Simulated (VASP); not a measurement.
# Rb in VASP: single point with PBE

Aim: the single point of Rb with PBE.

All numbers are computed with VASP 6.6.1; they aren't measurements. Logs are shortened: lines on timing, memory, paths and dates and some standing lists are left out, and cuts for length are marked.

## 1. The cell of the first run

The cell holds a sublattice, 1 atom: a = 4.182 Å, b = 4.182 Å, c = 4.182 Å, α = 90.00°, β = 90.00°, γ = 90.00°.

## 2. Single point, PBE

INCAR

```
SYSTEM = Rb
PREC     = Accurate       ! precision mode
ENCUT    = 400            ! plane-wave cutoff, eV
EDIFF    = 1E-6           ! SCF threshold, eV
ISMEAR   = 0              ! smearing method
SIGMA    = 0.1            ! smearing width, eV
LREAL    = .FALSE.        ! projectors in reciprocal space
LASPH    = .TRUE.         ! aspherical terms in the spheres
NELM     = 120            ! most SCF steps
ALGO     = Normal         ! electronic algorithm
ISIF     = 2              ! what is computed and relaxed
LWAVE    = .FALSE.        ! write WAVECAR
LCHARG   = .FALSE.        ! write CHGCAR
GGA      = PE             ! functional
NBANDS   = 10             ! bands
GGA_COMPAT= .FALSE.
```

KPOINTS

```
Automatic mesh
0
G
  6 6 6
  0 0 0
```

POSCAR

```
Rb
1.0
    4.1820000000      0.0000000000      0.0000000000
    0.0000000000      4.1820000000      0.0000000000
    0.0000000000      0.0000000000      4.1820000000
Rb
1
Direct
    0.0000000000      0.0000000000      0.0000000000
```

Potentials or basis: VASP PAW PBE potentials, release 64 (Rb_sv).

Started as:

```sh
$ cat potpaw_PBE.64/Rb_sv/POTCAR > POTCAR
$ mpirun -np 1 vasp_std > vasp.out
```

OUTCAR:

```text
SYSTEM = Rb
   PREC = Accurate
   ENCUT = 400
   EDIFF = 1E-6
   ISMEAR = 0
   LREAL = .FALSE.
   LASPH = .TRUE.
   NELM = 120
   ISIF = 2
   GGA = PE

 ion  position               nearest neighbor table
   1  0.000  0.000  0.000-

  LATTYP: Found a simple cubic cell.
 ALAT       =     4.1820000000

  Lattice vectors:

 A1 = (   4.1820000000,   0.0000000000,   0.0000000000)
 A2 = (   0.0000000000,   4.1820000000,   0.0000000000)
 A3 = (   0.0000000000,   0.0000000000,   4.1820000000)

Analysis of symmetry for initial positions (statically):
=====================================================================
 Subroutine PRICEL returns:
 Original cell was already a primitive cell.

 Routine SETGRP: Setting up the symmetry group for a
 simple cubic supercell.

 Subroutine GETGRP returns: Found 48 space group operations
 (whereof 48 operations were pure point group operations)
 out of a pool of 48 trial point group operations.

The static configuration has the point symmetry O_h .

Analysis of symmetry for dynamics (positions and initial velocities):
=====================================================================
 Subroutine PRICEL returns:
 Original cell was already a primitive cell.

 Routine SETGRP: Setting up the symmetry group for a
 simple cubic supercell.

 Subroutine GETGRP returns: Found 48 space group operations
 (whereof 48 operations were pure point group operations)
 out of a pool of 48 trial point group operations.

The dynamic configuration has the point symmetry O_h .

 Subroutine INISYM returns: Found 48 space group operations
 (whereof 48 operations are pure point group operations),
 and found     1 'primitive' translations

----------------------------------------------------------------------------------------

                                     Primitive cell

  volume of cell :      73.1395

  direct lattice vectors                    reciprocal lattice vectors
     4.182000000  0.000000000  0.000000000     0.239120038  0.000000000  0.000000000
     0.000000000  4.182000000  0.000000000     0.000000000  0.239120038  0.000000000
     0.000000000  0.000000000  4.182000000     0.000000000  0.000000000  0.239120038

  length of vectors
     4.182000000  4.182000000  4.182000000     0.239120038  0.239120038  0.239120038

  position of ions in fractional coordinates (direct lattice)
     0.000000000  0.000000000  0.000000000

  ion indices of the primitive-cell ions
   primitive index   ion index
                 1           1

----------------------------------------------------------------------------------------

 KPOINTS: Automatic mesh

Automatic generation of k-mesh.
 Grid dimensions read from file:
 generate k-points for:    6    6    6

 Generating k-lattice:

  Cartesian coordinates                     Fractional coordinates (reciprocal lattice)
     0.039853340  0.000000000  0.000000000     0.166666667  0.000000000  0.000000000
     0.000000000  0.039853340  0.000000000     0.000000000  0.166666667  0.000000000
     0.000000000  0.000000000  0.039853340     0.000000000  0.000000000  0.166666667

  Length of vectors
     0.039853340  0.039853340  0.039853340

  Shift w.r.t. Gamma in fractional coordinates (k-lattice)
     0.000000000  0.000000000  0.000000000

 Subroutine IBZKPT returns following result:
 ===========================================

 Found     20 irreducible k-points:

 Following reciprocal coordinates:
            Coordinates               Weight
  0.000000  0.000000  0.000000      1.000000
  0.166667  0.000000  0.000000      6.000000
  0.333333  0.000000  0.000000      6.000000
  0.500000  0.000000  0.000000      3.000000
  0.166667  0.166667  0.000000     12.000000
  0.333333  0.166667  0.000000     24.000000
[... 12 lines left out ...]
  0.500000  0.500000  0.333333      6.000000
  0.500000  0.500000  0.500000      1.000000
   k-points           NKPTS =     20   k-points in BZ     NKDIM =     20   number of bands    NBANDS=     10
   number of dos      NEDOS =    301   number of ions     NIONS =      1
   total plane-waves  NPLWV =  21952
   dimension x,y,z NGX =    28 NGY =   28 NGZ =   28
   dimension x,y,z NGXF=    56 NGYF=   56 NGZF=   56
   ions per type =               1
   NGX,Y,Z   is equivalent  to a cutoff of  11.13, 11.13, 11.13 a.u.
   NGXF,Y,Z  is equivalent  to a cutoff of  22.26, 22.26, 22.26 a.u.
 SYSTEM =  Rb
   PREC   = accura    normal or accurate (medium, high low for compatibility)
   ISTART =      0    job   : 0-new  1-cont  2-samecut
   ICHARG =      2    charge: 1-file 2-atom 10-const
   ISPIN  =      1    spin polarized calculation?
   LNONCOLLINEAR =      F non collinear calculations
   LSORBIT =      F    spin-orbit coupling
   LASPH  =      T    aspherical Exc in radial PAW
   ENCUT  =  400.0 eV  29.40 Ry    5.42 a.u.   6.82  6.82  6.82*2*pi/ulx,y,z
   NELM   =    120;   NELMIN=  2; NELMDL= -5     # of ELM steps
   EDIFF  = 0.1E-05   stopping-criterion for ELM
   LREAL  =      F    real-space projection
   EDIFFG = 0.1E-04   stopping-criterion for IOM
   NSW    =      0    number of steps for IOM
   IBRION =     -1    ionic relax: 0-MD 1-quasi-New 2-CG
   NFREE  =      0    steps in history (QN), initial steepest desc. (CG)
   ISIF   =      2    stress and relaxation
   ISYM   =      2    0-nonsym 1-usesym 2-fastsym
   POTIM  = 0.5000    time-step for ionic-motion
   TEBEG  =    0.0;   TEEND  =   0.0 temperature during run
   PSTRESS=    0.0 pullay stress
   NELECT =       9.0000    total number of electrons
   NUPDOWN=      -1.0000    fix difference up-down
   EMIN   =  10.00;   EMAX   =-10.00  energy-range for DOS
   EFERMI =   0.00;   METHOD = LEGACY
   ISMEAR =     0;   SIGMA  =   0.10  broadening in eV -4-tet -1-fermi 0-gaus
   EFERMI_NEDOS =   21; number of points for ismear=-14 and -15
   IALGO  =     38    algorithm
   IMIX   =      4    mixing-type and parameters
     AMIX     =   0.40;   BMIX     =  1.00
     AMIX_MAG =   1.60;   BMIX_MAG =  1.00
  volume/ion in A,a.u.               =      73.14       493.57
  Fermi-wavevector in a.u.,A,eV,Ry     =   0.814276  1.538759  9.021281  0.663045
  Thomas-Fermi vector in A             =   1.924153
   LORBIT       =      0    0 simple, 1 ext, 2 COOP (PROOUT), +10 PAW based schemes
   GGA     = PE    functional components
   LHFCALC =     F    Hartree Fock is set to
   AEXX    =    0.0000 exact exchange contribution
   IVDW    =     0    specifies the selected vdW correction
   LEPSILON=     F    determine dielectric tensor
   LRPA    =     F    only Hartree local field effects (RPA)
 non-spin polarized calculation
 Gauss-broadening in eV      SIGMA  =   0.10
  energy-cutoff  :      400.00
  volume of cell :       73.14
 maximum number of plane-waves:      1357
 NGX is ok and might be reduce to    28
   NGX = 13   NGY = 13   NGZ = 13

 number of electron       9.0000001 magnetization

 Free energy of the ion-electron system (eV)
  ---------------------------------------------------
  ext. energy  EPLUGINS =         0.00000000
  ---------------------------------------------------
  free energy    TOTEN  =        -0.76919802 eV

  energy without entropy =       -0.76268080  energy(sigma->0) =       -0.76593941

 E-fermi :   0.6647     XC(G=0):  -6.0179

 val. band max:        0.4682473385   @ k =   0.5000   0.0000   0.0000
 cond. band min:       0.6653773495   @ k =   0.3333   0.3333   0.1667
 fundamental gap:      0.1971300110
 Fermi energy:         0.6647226012

 k-point     1 :       0.0000    0.0000    0.0000
  band No.  band energies     occupation
      1     -28.4556      2.00000
      2     -12.4221      2.00000
      3     -12.4221      2.00000
      4     -12.4221      2.00000
      5      -1.6705      2.00000
      6       2.8799      0.00000
      7       2.8799      0.00000
      8       7.2259      0.00000
      9       7.2260      0.00000
     10       7.2267      0.00000

 k-point     2 :       0.1667    0.0000    0.0000
  band No.  band energies     occupation
      1     -28.4516      2.00000
      2     -12.4989      2.00000
      3     -12.4154      2.00000
      4     -12.4154      2.00000
      5      -1.3566      2.00000
      6       2.8336      0.00000
      7       3.0218      0.00000
      8       6.1618      0.00000
      9       6.1618      0.00000
     10       6.6317      0.00000

 k-point     3 :       0.3333    0.0000    0.0000
  band No.  band energies     occupation
      1     -28.4437      2.00000
      2     -12.6470      2.00000
      3     -12.4021      2.00000
      4     -12.4021      2.00000
      5      -0.5116      2.00000
      6       2.0790      0.00000
      7       3.3612      0.00000
      8       5.3265      0.00000
      9       5.3265      0.00000
     10       6.9021      0.00000

 k-point     4 :       0.5000    0.0000    0.0000
  band No.  band energies     occupation
      1     -28.4397      2.00000
      2     -12.7185      2.00000
      3     -12.3954      2.00000
      4     -12.3954      2.00000
      5       0.4682      1.99454
      6       0.9951      0.00000
      7       3.5738      0.00000
      8       5.0294      0.00000
      9       5.0294      0.00000
     10       7.4775      0.00000
[... 170 lines left out ...]
 k-point    18 :       0.5000    0.3333    0.3333
  band No.  band energies     occupation
      1     -28.4167      2.00000
      2     -12.6556      2.00000
      3     -12.5835      2.00000
      4     -12.5770      2.00000
      5       1.5960      0.00000
      6       2.4397      0.00000
      7       2.7015      0.00000
      8       4.6438      0.00000
      9       5.0409      0.00000
     10       5.6296      0.00000

 k-point    19 :       0.5000    0.5000    0.3333
  band No.  band energies     occupation
      1     -28.4129      2.00000
      2     -12.6454      2.00000
      3     -12.6454      2.00000
      4     -12.5712      2.00000
      5       1.8279      0.00000
      6       2.4941      0.00000
      7       2.4941      0.00000
      8       4.6493      0.00000
      9       5.4004      0.00000
     10       5.9249      0.00000

 k-point    20 :       0.5000    0.5000    0.5000
  band No.  band energies     occupation
      1     -28.4091      2.00000
      2     -12.6355      2.00000
      3     -12.6355      2.00000
      4     -12.6355      2.00000
      5       2.2785      0.00000
      6       2.2785      0.00000
      7       2.2785      0.00000
      8       4.5098      0.00000
      9       6.0122      0.00000
     10       6.0122      0.00000

------------------------ aborting loop because EDIFF is reached ----------------------------------------

  FORCE on cell =-STRESS in cart. coord.  units (eV):
  Direction    XX          YY          ZZ          XY          YZ          ZX
  --------------------------------------------------------------------------------------
  -------------------------------------------------------------------------------------
  Total        0.4962025      0.4962025      0.4962025     -0.0000000      0.0000000      0.0000000
  in kB       10.8696980     10.8696980     10.8696980     -0.0000000      0.0000000      0.0000000
  external PRESSURE =      10.8696980 kB  Pullay stress =       0.0000000 kB

 VOLUME and BASIS-vectors are now :
 -----------------------------------------------------------------------------
  energy-cutoff  :      400.00
  volume of cell :       73.14
      direct lattice vectors                 reciprocal lattice vectors
     4.182000000  0.000000000  0.000000000     0.239120038  0.000000000  0.000000000
     0.000000000  4.182000000  0.000000000     0.000000000  0.239120038  0.000000000
     0.000000000  0.000000000  4.182000000     0.000000000  0.000000000  0.239120038

 POSITION                                       TOTAL-FORCE (eV/Angst)
 -----------------------------------------------------------------------------------
      0.00000      0.00000      0.00000         0.000000      0.000000      0.000000
 -----------------------------------------------------------------------------------
    total drift:                               -0.000000     -0.000000     -0.000000

  FREE ENERGIE OF THE ION-ELECTRON SYSTEM (eV)
  ---------------------------------------------------
  free  energy   TOTEN  =        -0.7691980176 eV

  energy  without entropy=       -0.7626807971  energy(sigma->0) =       -0.76593941
```

It took 13 s on 1 thread of Intel Xeon 8259CL, shared host; peak memory 0.15 GiB.

Results:

* Free energy: -0.7692 eV
* Pressure: 1.1 GPa
